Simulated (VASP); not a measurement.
# WSe2 (P6_3/mmc) in VASP: single point with PBEsol

Aim: the single point of WSe2 with PBEsol.

All numbers are computed with VASP 6.6.1; they aren't measurements. Logs are shortened: lines on timing, memory, paths and dates and some standing lists are left out, and cuts for length are marked.

**Experimental background.**

“Time-resolved XUV ARPES with tunable 24–33 eV laser pulses at 30 meV resolution”, 2019, pmc:6684652 reports, for a bulk crystal of WSe2: band gap 1.3 eV (indirect).

The runs below are set against these values where they give the same quantity.

**1. The cell of the first run**

Symmetry: P6_3/mmc, No. 194, hexagonal system. The conventional cell has a = 3.271 Å, b = 3.271 Å, c = 13.226 Å, α = 90.00°, β = 90.00°, γ = 120.00°. Within 3.3 Å of W (site symmetry -6m2) lie 6 Se at 2.52 Å and 6 W at 3.27 Å. Within 3.4 Å of Se (site symmetry 3m) lie 3 W at 2.52 Å and 7 Se at 3.27 to 3.35 Å.

**2. Single point, PBEsol**

Contents of INCAR:

```
ALGO     = Normal         # electronic algorithm
EDIFF    = 1E-6           # SCF threshold, eV
ENCUT    = 500            # plane-wave cutoff, eV
GGA      = PS             # functional
GGA_COMPAT= F            
ISIF     = 2              # what is computed and relaxed
ISMEAR   = 0              # smearing method
LASPH    = T              # aspherical terms in the spheres
LCHARG   = F              # write CHGCAR
LREAL    = F              # projectors in reciprocal space
LWAVE    = F              # write WAVECAR
NBANDS   = 35             # bands
NELM     = 120            # most SCF steps
PREC     = Accurate       # precision mode
SIGMA    = 0.02           # smearing width, eV
```

Contents of KPOINTS:

```
k-points
0
Gamma
  9 9 2
```

Contents of POSCAR:

```
WSe2
1.0
    3.2710889287      0.0000000000      0.0000000000
   -1.6355444644      2.8328461103      0.0000000000
    0.0000000000      0.0000000000     13.2262300628
W Se
2 4
Direct
    0.3333333333      0.6666666667      0.2500000000
    0.6666666667      0.3333333333      0.7500000000
    0.3333333333      0.6666666667      0.6234162506
    0.6666666667      0.3333333333      0.1234162506
    0.3333333333      0.6666666667      0.8765837494
    0.6666666667      0.3333333333      0.3765837494
```

Potentials or basis: VASP PAW PBE potentials, release 64 (W_sv, Se).

Started as:

```
$ cat potpaw_PBE.64/W_sv/POTCAR potpaw_PBE.64/Se/POTCAR > POTCAR
$ mpirun -np 1 vasp_std > vasp.out
```

OUTCAR:

```text
EDIFF = 1E-6
   ENCUT = 500
   GGA = PS
   ISIF = 2
   ISMEAR = 0
   LASPH = T
   LREAL = F
   NELM = 120
   PREC = Accurate

 ion  position               nearest neighbor table
   1  0.333  0.667  0.250-   4 2.52   6 2.52   4 2.52   6 2.52   4 2.52   6 2.52
   2  0.667  0.333  0.750-   3 2.52   5 2.52   3 2.52   5 2.52   3 2.52   5 2.52
   3  0.333  0.667  0.623-   2 2.52   2 2.52   2 2.52
   4  0.667  0.333  0.123-   1 2.52   1 2.52   1 2.52
   5  0.333  0.667  0.877-   2 2.52   2 2.52   2 2.52
   6  0.667  0.333  0.377-   1 2.52   1 2.52   1 2.52

  LATTYP: Found a hexagonal cell.
 ALAT       =     3.2710889287
 C/A-ratio  =     4.0433722076

  Lattice vectors:

 A1 = (   3.2710889287,   0.0000000000,   0.0000000000)
 A2 = (  -1.6355444644,   2.8328461103,   0.0000000000)
 A3 = (   0.0000000000,   0.0000000000,  13.2262300628)

Analysis of symmetry for initial positions (statically):
=====================================================================
 Subroutine PRICEL returns:
 Original cell was already a primitive cell.

 Routine SETGRP: Setting up the symmetry group for a
 hexagonal supercell.

 Subroutine GETGRP returns: Found 24 space group operations
 (whereof 12 operations were pure point group operations)
 out of a pool of 24 trial point group operations.

The static configuration has the point symmetry D_3d.
 The point group associated with its full space group is D_6h.

Analysis of symmetry for dynamics (positions and initial velocities):
=====================================================================
 Subroutine PRICEL returns:
 Original cell was already a primitive cell.

 Routine SETGRP: Setting up the symmetry group for a
 hexagonal supercell.

 Subroutine GETGRP returns: Found 24 space group operations
 (whereof 12 operations were pure point group operations)
 out of a pool of 24 trial point group operations.

The dynamic configuration has the point symmetry D_3d.
 The point group associated with its full space group is D_6h.

 Subroutine INISYM returns: Found 24 space group operations
 (whereof 12 operations are pure point group operations),
 and found     1 'primitive' translations

----------------------------------------------------------------------------------------

                                     Primitive cell

  volume of cell :     122.5607

  direct lattice vectors                    reciprocal lattice vectors
     3.271088929  0.000000000  0.000000000     0.305708595  0.176500940  0.000000000
    -1.635544464  2.832846110  0.000000000     0.000000000  0.353001879  0.000000000
     0.000000000  0.000000000 13.226230063     0.000000000  0.000000000  0.075607334

  length of vectors
     3.271088929  3.271088929 13.226230063     0.353001879  0.353001879  0.075607334

  position of ions in fractional coordinates (direct lattice)
     0.333333333  0.666666667  0.250000000
     0.666666667  0.333333333  0.750000000
     0.333333333  0.666666667  0.623416251
     0.666666667  0.333333333  0.123416251
     0.333333333  0.666666667  0.876583749
     0.666666667  0.333333333  0.376583749

  ion indices of the primitive-cell ions
   primitive index   ion index
                 1           1
                 2           2
                 3           3
                 4           4
                 5           5
                 6           6

----------------------------------------------------------------------------------------

 KPOINTS: k-points

Automatic generation of k-mesh.
 Grid dimensions read from file:
 generate k-points for:    9    9    2

 Generating k-lattice:

  Cartesian coordinates                     Fractional coordinates (reciprocal lattice)
     0.033967622  0.019611216  0.000000000     0.111111111 -0.000000000  0.000000000
     0.000000000  0.039222431  0.000000000     0.000000000  0.111111111  0.000000000
     0.000000000  0.000000000  0.037803667     0.000000000  0.000000000  0.500000000

  Length of vectors
     0.039222431  0.039222431  0.037803667

  Shift w.r.t. Gamma in fractional coordinates (k-lattice)
     0.000000000  0.000000000  0.000000000

 Subroutine IBZKPT returns following result:
 ===========================================

 Found     24 irreducible k-points:

 Following reciprocal coordinates:
            Coordinates               Weight
  0.000000  0.000000  0.000000      1.000000
  0.111111  0.000000  0.000000      6.000000
  0.222222  0.000000  0.000000      6.000000
  0.333333  0.000000  0.000000      6.000000
  0.444444  0.000000  0.000000      6.000000
  0.111111  0.111111  0.000000      6.000000
[... 16 lines left out ...]
  0.333333  0.222222  0.500000     12.000000
  0.333333  0.333333  0.500000      2.000000
   k-points           NKPTS =     24   k-points in BZ     NKDIM =     24   number of bands    NBANDS=     35
   number of dos      NEDOS =    301   number of ions     NIONS =      6
   total plane-waves  NPLWV =  55296
   dimension x,y,z NGX =    24 NGY =   24 NGZ =   96
   dimension x,y,z NGXF=    48 NGYF=   48 NGZF=  192
   ions per type =               2   4
   NGX,Y,Z   is equivalent  to a cutoff of  12.20, 12.20, 12.07 a.u.
   NGXF,Y,Z  is equivalent  to a cutoff of  24.39, 24.39, 24.13 a.u.
 SYSTEM =  unknown system
   PREC   = accura    normal or accurate (medium, high low for compatibility)
   ISTART =      0    job   : 0-new  1-cont  2-samecut
   ICHARG =      2    charge: 1-file 2-atom 10-const
   ISPIN  =      1    spin polarized calculation?
   LNONCOLLINEAR =      F non collinear calculations
   LSORBIT =      F    spin-orbit coupling
   LASPH  =      T    aspherical Exc in radial PAW
   ENCUT  =  500.0 eV  36.75 Ry    6.06 a.u.   5.96  5.96 24.11*2*pi/ulx,y,z
   NELM   =    120;   NELMIN=  2; NELMDL= -5     # of ELM steps
   EDIFF  = 0.1E-05   stopping-criterion for ELM
   LREAL  =      F    real-space projection
   EDIFFG = 0.1E-04   stopping-criterion for IOM
   NSW    =      0    number of steps for IOM
   IBRION =     -1    ionic relax: 0-MD 1-quasi-New 2-CG
   NFREE  =      0    steps in history (QN), initial steepest desc. (CG)
   ISIF   =      2    stress and relaxation
   ISYM   =      2    0-nonsym 1-usesym 2-fastsym
   POTIM  = 0.5000    time-step for ionic-motion
   TEBEG  =    0.0;   TEEND  =   0.0 temperature during run
   PSTRESS=    0.0 pullay stress
   NELECT =      52.0000    total number of electrons
   NUPDOWN=      -1.0000    fix difference up-down
   EMIN   =  10.00;   EMAX   =-10.00  energy-range for DOS
   EFERMI =   0.00;   METHOD = LEGACY
   ISMEAR =     0;   SIGMA  =   0.02  broadening in eV -4-tet -1-fermi 0-gaus
   EFERMI_NEDOS =   21; number of points for ismear=-14 and -15
   IALGO  =     38    algorithm
   IMIX   =      4    mixing-type and parameters
     AMIX     =   0.40;   BMIX     =  1.00
     AMIX_MAG =   1.60;   BMIX_MAG =  1.00
  volume/ion in A,a.u.               =      20.43       137.85
  Fermi-wavevector in a.u.,A,eV,Ry     =   1.230152  2.324650 20.589345  1.513274
  Thomas-Fermi vector in A             =   2.365012
   LORBIT       =      0    0 simple, 1 ext, 2 COOP (PROOUT), +10 PAW based schemes
   GGA     = PS    functional components
   LHFCALC =     F    Hartree Fock is set to
   AEXX    =    0.0000 exact exchange contribution
   IVDW    =     0    specifies the selected vdW correction
   LEPSILON=     F    determine dielectric tensor
   LRPA    =     F    only Hartree local field effects (RPA)
 non-spin polarized calculation
 Gauss-broadening in eV      SIGMA  =   0.02
  energy-cutoff  :      500.00
  volume of cell :      122.56
 maximum number of plane-waves:      3156
 NGX is ok and might be reduce to    24

 number of electron      52.0000002 magnetization

 Free energy of the ion-electron system (eV)
  ---------------------------------------------------
  ext. energy  EPLUGINS =         0.00000000
  ---------------------------------------------------
  free energy    TOTEN  =       -46.55007766 eV

  energy without entropy =      -46.55007766  energy(sigma->0) =      -46.55007766

 E-fermi :   6.2036     XC(G=0): -10.8320

 val. band max:        5.9454766208   @ k =   0.0000   0.0000   0.0000
 cond. band min:       7.0816742206   @ k =   0.2222   0.1111   0.0000
 fundamental gap:      1.1361975998
 Fermi energy:         6.2035768160

 k-point     1 :       0.0000    0.0000    0.0000
  band No.  band energies     occupation
      1     -68.2248      2.00000
      2     -68.2248      2.00000
      3     -32.4901      2.00000
      4     -32.4901      2.00000
      5     -32.3402      2.00000
      6     -32.3402      2.00000
[... 27 lines left out ...]
     34       9.0353      0.00000
     35      10.5139      0.00000

 k-point     2 :       0.1111    0.0000    0.0000
  band No.  band energies     occupation
      1     -68.2235      2.00000
      2     -68.2235      2.00000
      3     -32.4844      2.00000
      4     -32.4844      2.00000
      5     -32.3698      2.00000
      6     -32.3698      2.00000
[... 27 lines left out ...]
     34       9.1294      0.00000
     35      11.4847      0.00000

 k-point     3 :       0.2222    0.0000    0.0000
  band No.  band energies     occupation
      1     -68.2201      2.00000
      2     -68.2201      2.00000
      3     -32.4700      2.00000
      4     -32.4700      2.00000
      5     -32.4443      2.00000
      6     -32.4443      2.00000
[... 27 lines left out ...]
     34       9.7619      0.00000
     35      12.3016      0.00000

 k-point     4 :       0.3333    0.0000    0.0000
  band No.  band energies     occupation
      1     -68.2163      2.00000
      2     -68.2163      2.00000
      3     -32.5278      2.00000
      4     -32.5277      2.00000
      5     -32.4535      2.00000
      6     -32.4535      2.00000
[... 27 lines left out ...]
     34      10.2274      0.00000
     35      11.4581      0.00000

 k-point     5 :       0.4444    0.0000    0.0000
  band No.  band energies     occupation
      1     -68.2138      2.00000
      2     -68.2138      2.00000
      3     -32.5815      2.00000
      4     -32.5815      2.00000
      5     -32.4428      2.00000
      6     -32.4428      2.00000
[... 638 lines left out ...]
 k-point    22 :       0.2222    0.2222    0.5000
  band No.  band energies     occupation
      1     -68.2147      2.00000
      2     -68.2147      2.00000
      3     -32.5326      2.00000
      4     -32.5326      2.00000
      5     -32.4463      2.00000
      6     -32.4463      2.00000
[... 27 lines left out ...]
     34      10.3152      0.00000
     35      12.3448      0.00000

 k-point    23 :       0.3333    0.2222    0.5000
  band No.  band energies     occupation
      1     -68.2127      2.00000
      2     -68.2127      2.00000
      3     -32.5520      2.00000
      4     -32.5520      2.00000
      5     -32.4575      2.00000
      6     -32.4575      2.00000
[... 27 lines left out ...]
     34      10.3467      0.00000
     35      11.6032      0.00000

 k-point    24 :       0.3333    0.3333    0.5000
  band No.  band energies     occupation
      1     -68.2121      2.00000
      2     -68.2121      2.00000
      3     -32.5267      2.00000
      4     -32.5267      2.00000
      5     -32.5009      2.00000
      6     -32.5009      2.00000
[... 27 lines left out ...]
     34      10.4769      0.00000
     35      12.0953      0.00000

------------------------ aborting loop because EDIFF is reached ----------------------------------------

  FORCE on cell =-STRESS in cart. coord.  units (eV):
  Direction    XX          YY          ZZ          XY          YZ          ZX
  --------------------------------------------------------------------------------------
  -------------------------------------------------------------------------------------
  Total        0.2768849      0.2768849      0.3878817     -0.0000000      0.0000000     -0.0000000
  in kB        3.6195818      3.6195818      5.0705902     -0.0000000      0.0000000     -0.0000000
  external PRESSURE =       4.1032513 kB  Pullay stress =       0.0000000 kB

 VOLUME and BASIS-vectors are now :
 -----------------------------------------------------------------------------
  energy-cutoff  :      500.00
  volume of cell :      122.56
      direct lattice vectors                 reciprocal lattice vectors
     3.271088929  0.000000000  0.000000000     0.305708595  0.176500940  0.000000000
    -1.635544464  2.832846110  0.000000000     0.000000000  0.353001879  0.000000000
     0.000000000  0.000000000 13.226230063     0.000000000  0.000000000  0.075607334

 POSITION                                       TOTAL-FORCE (eV/Angst)
 -----------------------------------------------------------------------------------
     -0.00000      1.88856      3.30656         0.000000      0.000000     -0.000000
      1.63554      0.94428      9.91967        -0.000000     -0.000000     -0.000000
     -0.00000      1.88856      8.24545        -0.000000     -0.000000     -0.061160
      1.63554      0.94428      1.63233         0.000000      0.000000     -0.061160
     -0.00000      1.88856     11.59390         0.000000     -0.000000      0.061160
      1.63554      0.94428      4.98078        -0.000000      0.000000      0.061160
 -----------------------------------------------------------------------------------
    total drift:                               -0.000000      0.000000     -0.000000

  FREE ENERGIE OF THE ION-ELECTRON SYSTEM (eV)
  ---------------------------------------------------
  free  energy   TOTEN  =       -46.5500776643 eV

  energy  without entropy=      -46.5500776643  energy(sigma->0) =      -46.55007766
```

It took 1.7 min on 1 thread of Intel Xeon 8481C, shared host; peak memory 0.27 GiB.

What came out:

```yaml
Free_energy: -46.5501 eV
Pressure: 0.4 GPa
Largest_force: 0.061 eV/Å
Band_gap_on_the_k_mesh: 1.14 eV (least direct gap 1.59 eV)
```

Forces on the atoms (eV/Å):
```
W    0.000  0.000  0.000
W    0.000  0.000  0.000
Se   0.000  0.000 -0.061
Se   0.000  0.000 -0.061
Se   0.000  0.000  0.061
Se   0.000  0.000  0.061
```

Caveat: the PAW data sets were made with another functional, which shifts forces and pressure a little; spin-orbit coupling is left out, which moves the levels of the heavy elements; this functional lacks dispersion, which binds layers or chains, so the pressure and a relaxed spacing across them are unreliable.

**3. How close it comes**

Step 2. A measured gap of WSe2 is 1.3 eV (indirect; “Time-resolved XUV ARPES with tunable 24–33 eV laser pulses at 30 meV resolution”, 2019, pmc:6684652); the calculated 1.14 eV misses it by -0.16 eV. Spin-orbit coupling on Se, W is left out. The value is that of PBEsol on a finite k mesh, which can miss the band edges, without temperature or zero-point motion. Semilocal functionals fall short of measured gaps as a rule.
